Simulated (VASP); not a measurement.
# ScAlN2 (P3m1) in VASP: further runs, part 2 of 2

VASP 6.6.1. The steps go on from the part before.

## (3) G0W0 quasiparticle levels, PBEsol

File POSCAR:

```
ScAlN2
1.0
    3.3222976074      0.0000000000      0.0000000000
   -1.6611488037      2.8771941269      0.0000000000
    0.0000000000      0.0000000000      5.1666431235
Al Sc N
1 1 2
Direct
    0.3333333333      0.6666666667     -0.0010057897
    0.6666666667      0.3333333333      0.4856997081
    0.3333333333      0.6666666667      0.3620601101
    0.6666666667      0.3333333333      0.9032459716
```

File INCAR.step1:

```
ALGO     = Normal         # electronic algorithm
EDIFF    = 1E-8           # SCF threshold, eV
ENCUT    = 500            # plane-wave cutoff, eV
GGA      = PS             # functional
ISMEAR   = 0              # smearing method
LASPH    = T              # aspherical terms in the spheres
LCHARG   = F              # write CHGCAR
LREAL    = F              # projectors in reciprocal space
LWAVE    = T              # write WAVECAR
NELM     = 100            # most SCF steps
PREC     = Accurate       # precision mode
SIGMA    = 0.01           # smearing width, eV
```

File INCAR.step2:

```
ALGO     = Exact          # electronic algorithm
EDIFF    = 1E-8           # SCF threshold, eV
ENCUT    = 500            # plane-wave cutoff, eV
GGA      = PS             # functional
ISMEAR   = 0              # smearing method
ISTART   = 1            
LASPH    = T              # aspherical terms in the spheres
LCHARG   = F              # write CHGCAR
LOPTICS  = T              # frequency-dependent dielectric function
LREAL    = F              # projectors in reciprocal space
LWAVE    = T              # write WAVECAR
NBANDS   = 42             # bands
NELM     = 1              # most SCF steps
PREC     = Accurate       # precision mode
SIGMA    = 0.01           # smearing width, eV
```

File INCAR.step3:

```
ALGO     = EVGW0          # electronic algorithm
EDIFF    = 1E-8           # SCF threshold, eV
ENCUT    = 500            # plane-wave cutoff, eV
ENCUTGW  = 60             # cutoff of the response function
GGA      = PS             # functional
ISMEAR   = 0              # smearing method
ISTART   = 1            
LASPH    = T              # aspherical terms in the spheres
LCHARG   = F              # write CHGCAR
LREAL    = F              # projectors in reciprocal space
LWAVE    = F              # write WAVECAR
NBANDS   = 42             # bands
NBANDSGW = 20           
NELMGW   = 1            
NOMEGA   = 48             # frequency points
PREC     = Accurate       # precision mode
PRECFOCK = Fast         
SIGMA    = 0.01           # smearing width, eV
```

File KPOINTS:

```
k-points
0
Gamma
  6 6 2
```

Potentials or basis: VASP PAW PBE potentials, release 64 (Al_GW, Sc_sv_GW, N_GW).

On the command line:

```sh
cat potpaw_PBE.64/Al_GW/POTCAR potpaw_PBE.64/Sc_sv_GW/POTCAR potpaw_PBE.64/N_GW/POTCAR > POTCAR
cp INCAR.step1 INCAR
mpirun -np 1 vasp_std > vasp.out
cp INCAR.step2 INCAR
mpirun -np 1 vasp_std > vasp.out
cp INCAR.step3 INCAR
mpirun -np 1 vasp_std > vasp.out
```

OUTCAR:

```text
EDIFF = 1E-8
   ENCUT = 500
   ENCUTGW = 60
   GGA = PS
   ISMEAR = 0
   ISTART = 1
   LASPH = T
   LREAL = F
   NELMGW = 1
   PREC = Accurate
   PRECFOCK = Fast

 ion  position               nearest neighbor table
   1  0.333  0.667  0.999-   3 1.88   4 1.98   4 1.98   4 1.98
   2  0.667  0.333  0.486-   3 2.02   3 2.02   3 2.02   4 2.16
   3  0.333  0.667  0.362-   1 1.88   2 2.02   2 2.02   2 2.02
   4  0.667  0.333  0.903-   1 1.98   1 1.98   1 1.98   2 2.16

  LATTYP: Found a hexagonal cell.
 ALAT       =     3.3222976074
 C/A-ratio  =     1.5551415719

  Lattice vectors:

 A1 = (   3.3222976074,   0.0000000000,   0.0000000000)
 A2 = (  -1.6611488037,   2.8771941269,   0.0000000000)
 A3 = (   0.0000000000,   0.0000000000,   5.1666431235)

Analysis of symmetry for initial positions (statically):
=====================================================================
 Subroutine PRICEL returns:
 Original cell was already a primitive cell.

 Routine SETGRP: Setting up the symmetry group for a
 hexagonal supercell.

 Subroutine GETGRP returns: Found  6 space group operations
 (whereof  6 operations were pure point group operations)
 out of a pool of 24 trial point group operations.

[... 129 lines left out ...]
  Fermi-wavevector in a.u.,A,eV,Ry     =   1.287083  2.432234 22.539172  1.656582
  Thomas-Fermi vector in A             =   2.419119
   LORBIT       =      0    0 simple, 1 ext, 2 COOP (PROOUT), +10 PAW based schemes
   GGA     = PS    functional components
   LHFCALC =     T    Hartree Fock is set to
   PRECFOCK=fast      Normal, Fast or Accurate (Low or Medium for compatibility)
   ENCUT4O =  -1.0   cutoff for four orbital integrals eV
   NKREDX  =     1    reduce k-point grid by
   NKREDY  =     1    reduce k-point grid by
   NKREDZ  =     1    reduce k-point grid by
   AEXX    =    1.0000 exact exchange contribution
   HFSCREEN=    0.0000 screening length (either q_TF or 0.3 A-1)
   HFSCREENC=   0.0000 screening length for correlation (either q_TF or 0.3 A-1)
   ENCUTFOCK=  -1.0 apply spherical cutoff to Coloumb kernel
   IVDW    =     0    specifies the selected vdW correction
   LEPSILON=     F    determine dielectric tensor
   LRPA    =     F    only Hartree local field effects (RPA)
   LRPAFORCE           =     F    calculate RPA forces
   ENCUTGW             =  60.0    cutoff for response function in eV
   ENCUTGWSOFT         =  48.0    soft cutoff for Coulomb kernel in GW response function in eV
   ENCUTLF             =  -1.0    cutoff for local field effects
   NELMGW              =     1    number of iterations in solving QP/BSE equation
   NELMHF              =     1    number of iterations in the inner HF iteration
   NKREDLFX            =     1    NKREDLFY  =   1   NKREDLFZ  =   1
 non-spin polarized calculation
 Gauss-broadening in eV      SIGMA  =   0.01
  energy-cutoff  :      500.00
  volume of cell :       49.39
 maximum number of plane-waves:      1272
  NGX = 14; NGY = 14; NGZ = 24
   NGX = 13   NGY = 13   NGZ = 19
 maximum number of plane-waves:        60
 NGX is ok and might be reduce to    10

 QP shifts <psi_nk| G(iteration)W_0 |psi_nk>: iteration 1
 for sc-GW calculations column KS-energies equals QP-energies in previous step
 and V_xc(KS)=  KS-energies - (<T + V_ion + V_H > + <T+V_H+V_ion>^1  + <V_x>^1)

 k-point   1 :       0.0000    0.0000    0.0000
  band No.  KS-energies  QP-energies   sigma(KS)   V_xc(KS)     V^pw_x(r,r')   Z            occupation Imag(sigma)

      1     -41.8223     -44.6241     -27.2790     -22.7134     -38.1526       0.6137       2.0000       1.3834
      2     -20.6967     -21.9657     -23.6717     -21.7793     -31.1019       0.6706       2.0000       0.8551
      3     -20.4879     -21.8256     -24.0066     -22.0880     -31.3419       0.6972       2.0000       0.8325
      4     -20.4879     -21.8256     -24.0066     -22.0880     -31.3419       0.6972       2.0000       0.8325
      5      -8.8910      -9.8749     -16.5243     -15.0889     -24.6872       0.6854       2.0000       1.5145
      6      -7.0255      -8.0229     -18.2876     -16.8665     -26.0627       0.7018       2.0000       1.2282
[... 311 lines left out ...]
      6      -6.8155      -7.8221     -18.6376     -17.2402     -26.2501       0.7204       2.0000       1.2219
[... 12 lines left out ...]
     19      13.3550      15.0606     -11.1940     -13.4424      -6.3089       0.7586       0.0000      -0.4548
     20      15.5736      17.4425     -11.7472     -14.2018      -7.0742       0.7614       0.0000      -0.4467
```

OUTCAR.step1:

```text
EDIFF = 1E-8
   ENCUT = 500
   GGA = PS
   ISMEAR = 0
[... 482 lines left out ...]
     -0.00000      1.91813      5.16145         0.000000     -0.000000     -0.139215
      1.66115      0.95906      2.50944        -0.000000      0.000000      0.080013
     -0.00000      1.91813      1.87064        -0.000000     -0.000000      0.144829
      1.66115      0.95906      4.66675         0.000000     -0.000000     -0.085628
 -----------------------------------------------------------------------------------
    total drift:                               -0.000001      0.000001     -0.001258

  FREE ENERGIE OF THE ION-ELECTRON SYSTEM (eV)
  ---------------------------------------------------
  free  energy   TOTEN  =       -36.4841858702 eV

  energy  without entropy=      -36.4841858702  energy(sigma->0) =      -36.48418587
```

OUTCAR.step2:

```text
EDIFF = 1E-8
   ENCUT = 500
   GGA = PS
   ISMEAR = 0
[... 929 lines left out ...]
  --------------------------------------------------------------------------------------------------------------
     0.00000     6.34189     6.34189     6.75136    -0.00000     0.00000    -0.00000
     0.97279     6.50030     6.50030     6.92286    -0.00000     0.00000    -0.00000
     1.94558     7.10439     7.10439     7.54843    -0.00000     0.00000    -0.00000
     2.91837     9.52396     9.52396     9.28560    -0.00000     0.00000    -0.00000
     3.89115     6.13088     6.13088    10.40139    -0.00000     0.00000     0.00000
     4.86394     9.31447     9.31447     8.30492    -0.00000     0.00000     0.00000
[... 92 lines left out ...]
    95.33327     0.94380     0.94380     0.94259    -0.00000    -0.00000     0.00000
    96.30606     0.94501     0.94501     0.94382    -0.00000    -0.00000     0.00000
```

Wall time 5.3 min (1 thread of Intel Xeon Platinum 8559C (Emerald Rapids), shared host); peak memory 0.68 GiB.

Results:

| Property | Result |
| --- | --- |
| Band gap on the k mesh, mean-field level | 3.13 eV, direct |
| Quasiparticle gap | 3.90 eV |
| Least direct quasiparticle gap | 4.33 eV |

Caveat: the k points lie up to 0.61 Å⁻¹ apart; bands, screening cutoff and mesh are small and nothing is extrapolated, so the quasiparticle values aren't converged.
